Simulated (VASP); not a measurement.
# SbSe5 (P4/mmm) in VASP: a series of runs, part 2 of 2

VASP 6.6.1. Earlier steps stand in the parts before.

## Step 3: Single point, PBE

This run uses another cell than the first one, of 35.14 Å³/atom.

INCAR

```
ALGO = Normal
EDIFF = 1E-6
ENCUT = 500
GGA = PE
GGA_COMPAT = False
ISIF = 2
ISMEAR = 0
LASPH = True
LCHARG = False
LREAL = False
LWAVE = False
NBANDS = 26
NELM = 120
PREC = Accurate
SIGMA = 0.2
```

KPOINTS

```
k-points
0
Gamma
  4 4 2
```

POSCAR

```
SbSe5
1.0
    5.3331805734      0.0000000000      0.0000000000
    0.0000000000      5.3331805734      0.0000000000
    0.0000000000      0.0000000000      7.4119147318
Sb Se
1 5
Direct
    0.5000000000      0.5000000000      0.5000000000
    0.0000000000      0.0000000000      0.0000000000
    0.0000000000      0.0000000000      0.6685276617
    0.0000000000      0.0000000000      0.3314723383
    0.5000000000      0.5000000000      0.8335652793
    0.5000000000      0.5000000000      0.1664347207
```

Potentials or basis: VASP PAW PBE potentials, release 64 (Sb, Se).

Command:

```bash
cat potpaw_PBE.64/Sb/POTCAR potpaw_PBE.64/Se/POTCAR > POTCAR
mpirun -np 1 vasp_std > vasp.out
```

OUTCAR:

```text
EDIFF = 1E-6
   ENCUT = 500
   GGA = PE
   ISIF = 2
   ISMEAR = 0
   LASPH = True
   LREAL = False
   NELM = 120
   PREC = Accurate

 ion  position               nearest neighbor table
   1  0.500  0.500  0.500-   5 2.47   6 2.47
   2  0.000  0.000  0.000-   3 2.46   4 2.46
   3  0.000  0.000  0.669-   2 2.46   4 2.50
   4  0.000  0.000  0.331-   2 2.46   3 2.50
   5  0.500  0.500  0.834-   6 2.47   1 2.47
   6  0.500  0.500  0.166-   5 2.47   1 2.47

  LATTYP: Found a simple tetragonal cell.
 ALAT       =     5.3331805734
 C/A-ratio  =     1.3897738188

  Lattice vectors:

 A1 = (   5.3331805734,   0.0000000000,   0.0000000000)
 A2 = (   0.0000000000,   5.3331805734,   0.0000000000)
 A3 = (   0.0000000000,   0.0000000000,   7.4119147318)

Analysis of symmetry for initial positions (statically):
=====================================================================
 Subroutine PRICEL returns:
 Original cell was already a primitive cell.

 Routine SETGRP: Setting up the symmetry group for a
 simple tetragonal supercell.

 Subroutine GETGRP returns: Found 16 space group operations
 (whereof 16 operations were pure point group operations)
 out of a pool of 16 trial point group operations.

The static configuration has the point symmetry D_4h.

Analysis of symmetry for dynamics (positions and initial velocities):
=====================================================================
 Subroutine PRICEL returns:
 Original cell was already a primitive cell.

 Routine SETGRP: Setting up the symmetry group for a
 simple tetragonal supercell.

 Subroutine GETGRP returns: Found 16 space group operations
 (whereof 16 operations were pure point group operations)
 out of a pool of 16 trial point group operations.

The dynamic configuration has the point symmetry D_4h.

 Subroutine INISYM returns: Found 16 space group operations
 (whereof 16 operations are pure point group operations),
 and found     1 'primitive' translations

----------------------------------------------------------------------------------------

                                     Primitive cell

  volume of cell :     210.8157

  direct lattice vectors                    reciprocal lattice vectors
     5.333180573  0.000000000  0.000000000     0.187505371  0.000000000  0.000000000
     0.000000000  5.333180573  0.000000000     0.000000000  0.187505371  0.000000000
     0.000000000  0.000000000  7.411914732     0.000000000  0.000000000  0.134917904

  length of vectors
     5.333180573  5.333180573  7.411914732     0.187505371  0.187505371  0.134917904

  position of ions in fractional coordinates (direct lattice)
     0.500000000  0.500000000  0.500000000
     0.000000000  0.000000000  0.000000000
     0.000000000  0.000000000  0.668527662
     0.000000000  0.000000000  0.331472338
     0.500000000  0.500000000  0.833565279
     0.500000000  0.500000000  0.166434721

  ion indices of the primitive-cell ions
   primitive index   ion index
                 1           1
                 2           2
                 3           3
                 4           4
[... 30 lines left out ...]
            Coordinates               Weight
  0.000000  0.000000  0.000000      1.000000
  0.250000  0.000000  0.000000      4.000000
  0.500000  0.000000  0.000000      2.000000
  0.250000  0.250000  0.000000      4.000000
  0.500000  0.250000  0.000000      4.000000
  0.500000  0.500000  0.000000      1.000000
  0.000000  0.000000  0.500000      1.000000
  0.250000  0.000000  0.500000      4.000000
  0.500000  0.000000  0.500000      2.000000
  0.250000  0.250000  0.500000      4.000000
  0.500000  0.250000  0.500000      4.000000
  0.500000  0.500000  0.500000      1.000000
   k-points           NKPTS =     12   k-points in BZ     NKDIM =     12   number of bands    NBANDS=     26
   number of dos      NEDOS =    301   number of ions     NIONS =      6
   total plane-waves  NPLWV =  86400
   dimension x,y,z NGX =    40 NGY =   40 NGZ =   54
   dimension x,y,z NGXF=    80 NGYF=   80 NGZF=  108
   ions per type =               1   5
   NGX,Y,Z   is equivalent  to a cutoff of  12.47, 12.47, 12.11 a.u.
   NGXF,Y,Z  is equivalent  to a cutoff of  24.94, 24.94, 24.22 a.u.
 SYSTEM =  unknown system
   PREC   = accura    normal or accurate (medium, high low for compatibility)
   ISTART =      0    job   : 0-new  1-cont  2-samecut
   ICHARG =      2    charge: 1-file 2-atom 10-const
   ISPIN  =      1    spin polarized calculation?
   LNONCOLLINEAR =      F non collinear calculations
   LSORBIT =      F    spin-orbit coupling
   LASPH  =      T    aspherical Exc in radial PAW
   ENCUT  =  500.0 eV  36.75 Ry    6.06 a.u.   9.72  9.72 13.51*2*pi/ulx,y,z
   NELM   =    120;   NELMIN=  2; NELMDL= -5     # of ELM steps
   EDIFF  = 0.1E-05   stopping-criterion for ELM
   LREAL  =      F    real-space projection
   EDIFFG = 0.1E-04   stopping-criterion for IOM
   NSW    =      0    number of steps for IOM
   IBRION =     -1    ionic relax: 0-MD 1-quasi-New 2-CG
   NFREE  =      0    steps in history (QN), initial steepest desc. (CG)
   ISIF   =      2    stress and relaxation
   ISYM   =      2    0-nonsym 1-usesym 2-fastsym
   POTIM  = 0.5000    time-step for ionic-motion
   TEBEG  =    0.0;   TEEND  =   0.0 temperature during run
   PSTRESS=    0.0 pullay stress
   NELECT =      35.0000    total number of electrons
   NUPDOWN=      -1.0000    fix difference up-down
   EMIN   =  10.00;   EMAX   =-10.00  energy-range for DOS
   EFERMI =   0.00;   METHOD = LEGACY
   ISMEAR =     0;   SIGMA  =   0.20  broadening in eV -4-tet -1-fermi 0-gaus
   EFERMI_NEDOS =   21; number of points for ismear=-14 and -15
   IALGO  =     38    algorithm
   IMIX   =      4    mixing-type and parameters
     AMIX     =   0.40;   BMIX     =  1.00
     AMIX_MAG =   1.60;   BMIX_MAG =  1.00
  volume/ion in A,a.u.               =      35.14       237.11
  Fermi-wavevector in a.u.,A,eV,Ry     =   0.899767  1.700312 11.015003  0.809580
  Thomas-Fermi vector in A             =   2.022641
   LORBIT       =      0    0 simple, 1 ext, 2 COOP (PROOUT), +10 PAW based schemes
   GGA     = PE    functional components
   LHFCALC =     F    Hartree Fock is set to
   AEXX    =    0.0000 exact exchange contribution
   IVDW    =     0    specifies the selected vdW correction
   LEPSILON=     F    determine dielectric tensor
   LRPA    =     F    only Hartree local field effects (RPA)
 non-spin polarized calculation
 Gauss-broadening in eV      SIGMA  =   0.20
  energy-cutoff  :      500.00
  volume of cell :      210.82
 maximum number of plane-waves:      5375
 NGX is ok and might be reduce to    40

 number of electron      34.9999997 magnetization

 Free energy of the ion-electron system (eV)
  ---------------------------------------------------
  ext. energy  EPLUGINS =         0.00000000
  ---------------------------------------------------
  free energy    TOTEN  =       -19.18291638 eV

  energy without entropy =      -19.12943928  energy(sigma->0) =      -19.15617783

 E-fermi :   1.2966     XC(G=0):  -7.8949

 val. band max:        1.2602351263   @ k =   0.2500   0.0000   0.0000
 cond. band min:       1.3769542748   @ k =   0.5000   0.2500   0.0000
 fundamental gap:      0.1167191485
 Fermi energy:         1.2965873867

 k-point     1 :       0.0000    0.0000    0.0000
  band No.  band energies     occupation
      1     -13.1115      2.00000
      2     -12.2112      2.00000
      3     -10.7871      2.00000
      4     -10.5204      2.00000
      5     -10.2272      2.00000
      6      -7.6754      2.00000
[... 337 lines left out ...]
     25       7.7948      0.00000
     26       8.3719      0.00000

------------------------ aborting loop because EDIFF is reached ----------------------------------------

  FORCE on cell =-STRESS in cart. coord.  units (eV):
  Direction    XX          YY          ZZ          XY          YZ          ZX
  --------------------------------------------------------------------------------------
  -------------------------------------------------------------------------------------
  Total        0.1491802      0.1491802      0.1554059      0.0000000      0.0000000      0.0000000
  in kB        1.1337537      1.1337537      1.1810684      0.0000000      0.0000000      0.0000000
  external PRESSURE =       1.1495253 kB  Pullay stress =       0.0000000 kB

 VOLUME and BASIS-vectors are now :
 -----------------------------------------------------------------------------
  energy-cutoff  :      500.00
  volume of cell :      210.82
      direct lattice vectors                 reciprocal lattice vectors
     5.333180573  0.000000000  0.000000000     0.187505371  0.000000000  0.000000000
     0.000000000  5.333180573  0.000000000     0.000000000  0.187505371  0.000000000
     0.000000000  0.000000000  7.411914732     0.000000000  0.000000000  0.134917904

 POSITION                                       TOTAL-FORCE (eV/Angst)
 -----------------------------------------------------------------------------------
      2.66659      2.66659      3.70596         0.000000      0.000000      0.000000
      0.00000      0.00000      0.00000         0.000000      0.000000      0.000000
      0.00000      0.00000      4.95507        -0.000000      0.000000      0.011070
      0.00000      0.00000      2.45684         0.000000      0.000000     -0.011070
      2.66659      2.66659      6.17831         0.000000      0.000000      0.013126
      2.66659      2.66659      1.23360         0.000000     -0.000000     -0.013126
 -----------------------------------------------------------------------------------
    total drift:                                0.000000     -0.000000      0.000000

  FREE ENERGIE OF THE ION-ELECTRON SYSTEM (eV)
  ---------------------------------------------------
  free  energy   TOTEN  =       -19.1829163774 eV

  energy  without entropy=      -19.1294392764  energy(sigma->0) =      -19.15617783
```

stdout:

```text
POSCAR found type information on POSCAR SbSe
 POSCAR found :  2 types and       6 ions
 scaLAPACK will be used
 LDA part: xc-table for (Slater+PW92), standard interpolation
 POSCAR, INCAR and KPOINTS ok, starting setup
 FFT: planning ... GRIDC
 FFT: planning ... GRID_SOFT
 FFT: planning ... GRID
 WAVECAR not read
 entering main loop
```

Run time: 47 s. Hardware: 1 thread of Intel Xeon 8481C, shared host; peak memory 0.3 GiB.

Results:

| Quantity | Value |
| --- | --- |
| Free energy | -19.1829 eV |
| Pressure | 0.1 GPa |
| Largest force | 0.013 eV/Å |
| Band gap on the k mesh | zero (an odd number of electrons rules out a gap without spin polarisation) |

Forces in eV/Å, atoms in the order of the input:
```
Sb   0.000  0.000  0.000
Se   0.000  0.000  0.000
Se   0.000  0.000  0.011
Se   0.000  0.000 -0.011
Se   0.000  0.000  0.013
Se   0.000  0.000 -0.013
```

Levels at points of the mesh, in eV from the Fermi level:
```csv
k point,band 15,band 16,band 17,band 18,band 19,band 20
"(0.00, 0.00, 0.00)",-1.31,-1.31,-0.96,-0.96,0.23,0.23
"(0.50, 0.00, 0.00)",-0.80,-0.77,-0.70,-0.65,-0.62,-0.49
"(0.50, 0.50, 0.00)",-1.58,-1.54,-1.14,-1.14,0.42,0.42
"(0.00, 0.00, 0.50)",-0.79,-0.79,0.54,0.54,1.62,1.62
"(0.50, 0.00, 0.50)",-1.99,-1.70,0.51,0.59,1.37,1.61
"(0.50, 0.50, 0.50)",-0.53,-0.53,0.35,0.35,1.34,1.34
```

Caveat: the k points lie up to 0.42 Å⁻¹ apart, too coarse for converged energies and pressures of a metal; spin-orbit coupling is left out, which moves the levels of the heavy elements; an odd number of electrons without spin polarisation forces a metal; a magnetic or distorted state may lie lower.

The gap in the log of VASP goes by the Fermi energy; the results here count the filled bands.